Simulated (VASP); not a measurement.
# ZnSn2N2 (I4/mmm) in VASP: relaxation of cell and atoms with PBE

Aim: the relaxation of cell and atoms of ZnSn2N2 with PBE.

Everything below comes from runs of VASP 6.6.1. Logs are shortened: lines on timing, memory, paths and dates and some standing lists are left out, and cuts for length are marked.

## (1) The cell of the first run

It takes space group I4/mmm (No. 139, tetragonal). The conventional cell has a = 5.473 Å, b = 5.473 Å, c = 6.054 Å, α = 90.00°, β = 90.00°, γ = 90.00°. Within 2.2 Å of Zn (site symmetry 4/mmm) lie 2 N at 1.68 Å. Within 3.6 Å of Sn (site symmetry mmm) lie 2 Zn at 2.74 Å and 2 Sn at 3.03 Å and 8 N at 3.05 to 3.21 Å. N (site symmetry 4mm) has 1 Zn at 1.68 Å within 2.2 Å.

The cell was generated, and may not be a known phase.

## (2) Relaxation of cell and atoms, PBE

Contents of INCAR:

```
PREC = Accurate
ENCUT = 600
EDIFF = 1E-7
ISMEAR = 0
SIGMA = 0.15
LREAL = False
LASPH = True
NELM = 120
ALGO = Normal
ISIF = 3
LWAVE = False
LCHARG = False
GGA = PE
IBRION = 2
NSW = 36
EDIFFG = -0.08
GGA_COMPAT = False
NELMIN = 4
```

Contents of KPOINTS:

```
regular mesh
0
Gamma
  3 3 3
```

Contents of POSCAR:

```
ZnSn2N2
1.0
   -2.7367129700      2.7367129700      3.0268427300
    2.7367129700     -2.7367129700      3.0268427300
    2.7367129700      2.7367129700     -3.0268427300
Zn Sn N
1 2 2
Direct
    0.0000000000      0.0000000000      0.0000000000
    0.5000000000      0.0000000000      0.5000000000
    0.0000000000      0.5000000000      0.5000000000
    0.2776952900      0.2776952900      0.0000000000
    0.7223047100      0.7223047100      0.0000000000
```

Potentials or basis: VASP PAW PBE potentials, release 64 (Zn, Sn_d, N).

The run is started by

```console
cat potpaw_PBE.64/Zn/POTCAR potpaw_PBE.64/Sn_d/POTCAR potpaw_PBE.64/N/POTCAR > POTCAR
mpirun -np 1 vasp_std > vasp.out
```

OUTCAR:

```text
PREC = Accurate
   ENCUT = 600
   EDIFF = 1E-7
   ISMEAR = 0
   LREAL = False
   LASPH = True
   NELM = 120
   ISIF = 3
   GGA = PE
   IBRION = 2
   NSW = 36
   EDIFFG = -0.08
   NELMIN = 4

 ion  position               nearest neighbor table
   1  0.000  0.000  0.000-   4 1.68   5 1.68   2 2.74   3 2.74   3 2.74   2 2.74
   2  0.500  0.000  0.500-   1 2.74   1 2.74   3 3.03   3 3.03
   3  0.000  0.500  0.500-   1 2.74   1 2.74   2 3.03   2 3.03
   4  0.278  0.278  0.000-   1 1.68
   5  0.722  0.722  0.000-   1 1.68

  LATTYP: Found a body centered tetragonal cell.
 ALAT       =     5.4734259400
 C/A-ratio  =     1.1060139529

  Lattice vectors:

 A1 = (  -2.7367129700,   2.7367129700,   3.0268427300)
 A2 = (   2.7367129700,  -2.7367129700,   3.0268427300)
 A3 = (   2.7367129700,   2.7367129700,  -3.0268427300)

Analysis of symmetry for initial positions (statically):
=====================================================================
 Subroutine PRICEL returns:
 Original cell was already a primitive cell.

 Routine SETGRP: Setting up the symmetry group for a
 body centered tetragonal supercell.

 Subroutine GETGRP returns: Found 16 space group operations
 (whereof 16 operations were pure point group operations)
 out of a pool of 16 trial point group operations.

The static configuration has the point symmetry D_4h.

Analysis of symmetry for dynamics (positions and initial velocities):
=====================================================================
 Subroutine PRICEL returns:
 Original cell was already a primitive cell.

 Routine SETGRP: Setting up the symmetry group for a
 body centered tetragonal supercell.

 Subroutine GETGRP returns: Found 16 space group operations
 (whereof 16 operations were pure point group operations)
 out of a pool of 16 trial point group operations.

The dynamic configuration has the point symmetry D_4h.

 Subroutine INISYM returns: Found 16 space group operations
 (whereof 16 operations are pure point group operations),
 and found     1 'primitive' translations

----------------------------------------------------------------------------------------

                                     Primitive cell

  volume of cell :      90.6793

  direct lattice vectors                    reciprocal lattice vectors
    -2.736712970  2.736712970  3.026842730     0.000000000  0.182700928  0.165188629
[... 62 lines left out ...]
   NGXF,Y,Z  is equivalent  to a cutoff of  27.07, 27.07, 27.07 a.u.
 SYSTEM =  unknown system
   PREC   = accura    normal or accurate (medium, high low for compatibility)
   ISTART =      0    job   : 0-new  1-cont  2-samecut
   ICHARG =      2    charge: 1-file 2-atom 10-const
   ISPIN  =      1    spin polarized calculation?
   LNONCOLLINEAR =      F non collinear calculations
   LSORBIT =      F    spin-orbit coupling
   LASPH  =      T    aspherical Exc in radial PAW
   ENCUT  =  600.0 eV  44.10 Ry    6.64 a.u.   9.81  9.81  9.81*2*pi/ulx,y,z
   NELM   =    120;   NELMIN=  4; NELMDL= -5     # of ELM steps
   EDIFF  = 0.1E-06   stopping-criterion for ELM
   LREAL  =      F    real-space projection
   EDIFFG = -.8E-01   stopping-criterion for IOM
   NSW    =     36    number of steps for IOM
   IBRION =      2    ionic relax: 0-MD 1-quasi-New 2-CG
   NFREE  =      1    steps in history (QN), initial steepest desc. (CG)
   ISIF   =      3    stress and relaxation
   ISYM   =      2    0-nonsym 1-usesym 2-fastsym
   POTIM  = 0.5000    time-step for ionic-motion
   TEBEG  =    0.0;   TEEND  =   0.0 temperature during run
   PSTRESS=    0.0 pullay stress
   NELECT =      50.0000    total number of electrons
   NUPDOWN=      -1.0000    fix difference up-down
   EMIN   =  10.00;   EMAX   =-10.00  energy-range for DOS
   EFERMI =   0.00;   METHOD = LEGACY
   ISMEAR =     0;   SIGMA  =   0.15  broadening in eV -4-tet -1-fermi 0-gaus
   EFERMI_NEDOS =   21; number of points for ismear=-14 and -15
   IALGO  =     38    algorithm
   IMIX   =      4    mixing-type and parameters
     AMIX     =   0.40;   BMIX     =  1.00
     AMIX_MAG =   1.60;   BMIX_MAG =  1.00
  volume/ion in A,a.u.               =      18.14       122.39
  Fermi-wavevector in a.u.,A,eV,Ry     =   1.342442  2.536847 24.519730  1.802149
  Thomas-Fermi vector in A             =   2.470595
   LORBIT       =      0    0 simple, 1 ext, 2 COOP (PROOUT), +10 PAW based schemes
   GGA     = PE    functional components
   LHFCALC =     F    Hartree Fock is set to
   AEXX    =    0.0000 exact exchange contribution
   IVDW    =     0    specifies the selected vdW correction
   LEPSILON=     F    determine dielectric tensor
   LRPA    =     F    only Hartree local field effects (RPA)
 conjugate gradient relaxation of ions
 non-spin polarized calculation
 Gauss-broadening in eV      SIGMA  =   0.15
  energy-cutoff  :      600.00
  volume of cell :       90.68
 maximum number of plane-waves:      3037
   NGX = 19   NGY = 19   NGZ = 19

--------------------------------------- Ionic step        1  -------------------------------------------

 number of electron      49.9999986 magnetization

 Free energy of the ion-electron system (eV)
  ---------------------------------------------------
  ext. energy  EPLUGINS =         0.00000000
  ---------------------------------------------------
  free energy    TOTEN  =       -18.62215935 eV

  energy without entropy =      -18.58706609  energy(sigma->0) =      -18.60461272

------------------------ aborting loop because EDIFF is reached ----------------------------------------

  FORCE on cell =-STRESS in cart. coord.  units (eV):
  Direction    XX          YY          ZZ          XY          YZ          ZX
  --------------------------------------------------------------------------------------
  -------------------------------------------------------------------------------------
  Total       -2.8751780     -2.8751780     16.7466034      0.0000000     -0.0000000      0.0000000
  in kB      -50.8003809    -50.8003809    295.8891009      0.0000000     -0.0000000      0.0000000
  external PRESSURE =      64.7627797 kB  Pullay stress =       0.0000000 kB
[... 221 lines left out ...]
--------------------------------------- Ionic step        7  -------------------------------------------

 number of electron      49.9999981 magnetization

 Free energy of the ion-electron system (eV)
  ---------------------------------------------------
  ext. energy  EPLUGINS =         0.00000000
  ---------------------------------------------------
  free energy    TOTEN  =       -19.55127745 eV

  energy without entropy =      -19.52627457  energy(sigma->0) =      -19.53877601

 E-fermi :   5.5197     XC(G=0): -10.6949

 val. band max:        5.4838491517   @ k =   0.3333   0.0000   0.0000
 cond. band min:       6.4329021753   @ k =   0.3333   0.0000   0.0000
 fundamental gap:      0.9490530236
 Fermi energy:         5.5196885730

 k-point     1 :       0.0000    0.0000    0.0000
  band No.  band energies     occupation
      1     -15.9976      2.00000
      2     -15.8650      2.00000
      3     -15.8494      2.00000
      4     -15.8491      2.00000
      5     -15.8491      2.00000
      6     -15.8328      2.00000
[... 219 lines left out ...]
  FREE ENERGIE OF THE ION-ELECTRON SYSTEM (eV)
  ---------------------------------------------------
  free  energy   TOTEN  =       -19.5512774515 eV

  energy  without entropy=      -19.5262745676  energy(sigma->0) =      -19.53877601

 reached required accuracy - stopping structural energy minimisation
```

OSZICAR:

```text
N       E                     dE             d eps       ncg     rms          rms(c)
DAV:   1     0.506034844055E+03    0.50603E+03   -0.27476E+04   360   0.276E+03
DAV:   2     0.562949388561E+02   -0.44974E+03   -0.43977E+03   360   0.617E+02
DAV:   3    -0.198440442402E+02   -0.76139E+02   -0.73486E+02   444   0.210E+02
[... 84 lines left out ...]
DAV:   6    -0.195512796391E+02    0.18569E-04   -0.70562E-04   380   0.278E-01    0.235E-02
DAV:   7    -0.195512776718E+02    0.19673E-05   -0.26215E-05   414   0.688E-02    0.130E-02
DAV:   8    -0.195512769738E+02    0.69802E-06   -0.88102E-06   512   0.255E-02    0.222E-03
DAV:   9    -0.195512775093E+02   -0.53550E-06   -0.23647E-06   390   0.164E-02    0.164E-03
DAV:  10    -0.195512774515E+02    0.57773E-07   -0.67056E-08   204   0.392E-03
   7 F= -.19551277E+02 E0= -.19538776E+02  d E =-.152765E+00
```

CONTCAR:

```text
ZnSn2N2
   1.00000000000000
    -2.5997987237766873    2.5997987237766873    3.2046745168642432
     2.5997987237766873   -2.5997987237766873    3.2046745168642432
     2.5997987237766873    2.5997987237766873   -3.2046745168642432
  Zn              Sn              N
     1     2     2
Direct
     0.0000000000000000    0.0000000000000000    0.0000000000000000
     0.5000000000000000    0.0000000000000000    0.5000000000000000
     0.0000000000000000    0.5000000000000000    0.5000000000000000
     0.2938619586628117    0.2938619586628117    1.0000000000000000
     0.7061380413371883    0.7061380413371883    0.0000000000000000

  0.00000000E+00  0.00000000E+00  0.00000000E+00
  0.00000000E+00  0.00000000E+00  0.00000000E+00
  0.00000000E+00  0.00000000E+00  0.00000000E+00
  0.00000000E+00  0.00000000E+00  0.00000000E+00
  0.00000000E+00  0.00000000E+00  0.00000000E+00
```

Wall time 2.1 min (1 thread of Intel Xeon (Emerald Rapids), shared host); peak memory 0.26 GiB.

What came out:

- Free energy: -19.5513 eV
- Relaxed volume: 17.33 Å³/atom
- Relaxed cell: a = 4.877 Å, b = 4.877 Å, c = 4.877 Å, α = 115.58°, β = 115.58°, γ = 97.85°
- Space group after relaxing (to 0.1 Å): I4/mmm (No. 139)
- Energy gained by relaxing: 185.8 meV/atom
- Ionic steps: 7
- Pressure after relaxing: -0.3 GPa
- Largest force after relaxing: 0.027 eV/Å
- Band gap on the k mesh: zero (bands 25 and 26 overlap by 1.05 eV)

Forces in eV/Å, atoms in the order of the input:
```
Zn   0.000  0.000  0.000
Sn   0.000  0.000  0.000
Sn   0.000  0.000  0.000
N    0.000  0.000  0.027
N    0.000  0.000 -0.027
```

Stress tensor (GPa, compression positive):
```
-0.10  0.00  0.00
 0.00 -0.10  0.00
 0.00  0.00 -0.63
```

Step by step:
```tsv
step	energy change (eV)	largest force (eV/Å)	pressure (GPa)	volume (Å³)
1	0.0000	4.0557	6.48	90.68
2	0.0259	1.3563	-9.80	99.57
3	-0.7701	0.2911	-5.23	94.59
4	-0.7754	0.1568	-4.80	94.35
5	-0.7764	0.0554	-4.48	94.17
6	-0.9178	0.0008	-1.53	88.45
7	-0.9291	0.0270	-0.27	86.64
```

Final structure:
```
Zn Sn N
1.0
    -2.59980    2.59980    3.20467
     2.59980   -2.59980    3.20467
     2.59980    2.59980   -3.20467
Zn Sn N
1 2 2
Direct
  0.00000 0.00000 0.00000
  0.50000 0.00000 0.50000
  0.00000 0.50000 0.50000
  0.29386 0.29386 0.00000
  0.70614 0.70614 0.00000
```

Caveat: the k points lie up to 0.52 Å⁻¹ apart in the final cell, too coarse for converged energies and pressures of a metal; spin-orbit coupling is left out, which moves the levels of the heavy elements.

The gap in the log of VASP goes by the Fermi energy; the results here count the filled bands.